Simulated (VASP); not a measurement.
Here is a VASP 6.6.1 calculation.

File INCAR:

```
ALGO = Normal ; EDIFF = 1E-6
ENCUT = 750 ; GGA = PS
GGA_COMPAT = False ; ISIF = 2
ISMEAR = -1 ; LASPH = True
LCHARG = True ; LELF = True
LREAL = False ; LVHAR = True
LWAVE = False ; NBANDS = 12
NELM = 120 ; PREC = Accurate
SIGMA = 0.15
```

File KPOINTS:

```
k-points
0
Gamma
  6 6 6
```

POSCAR

```
Li
1.0
    0.0000000000      3.1510000000      3.1510000000
    3.1510000000      0.0000000000      3.1510000000
    3.1510000000      3.1510000000      0.0000000000
Li
3
Direct
    0.2500000000      0.2500000000      0.2500000000
    0.7500000000      0.7500000000      0.7500000000
    0.5000000000      0.5000000000      0.5000000000
```

Potentials or basis: VASP PAW PBE potentials, release 64 (Li_sv).

Command:

```sh
$ cat potpaw_PBE.64/Li_sv/POTCAR > POTCAR
$ mpirun -np 1 vasp_std > vasp.out
```

Task: What does it give for the pressure?

Result: 1.9 GPa.

Task: Estimate the band gap on the k mesh.

Result: Zero (an odd number of electrons rules out a gap without spin polarisation).

Caveat: the PAW data sets were made with another functional, which shifts forces and pressure a little.

Time and hardware: the PBEsol single point behind this (3 atoms in its input) needed 24 s of wall time on one MPI rank of Intel Xeon 8481C. The host was shared, so the time is rough.
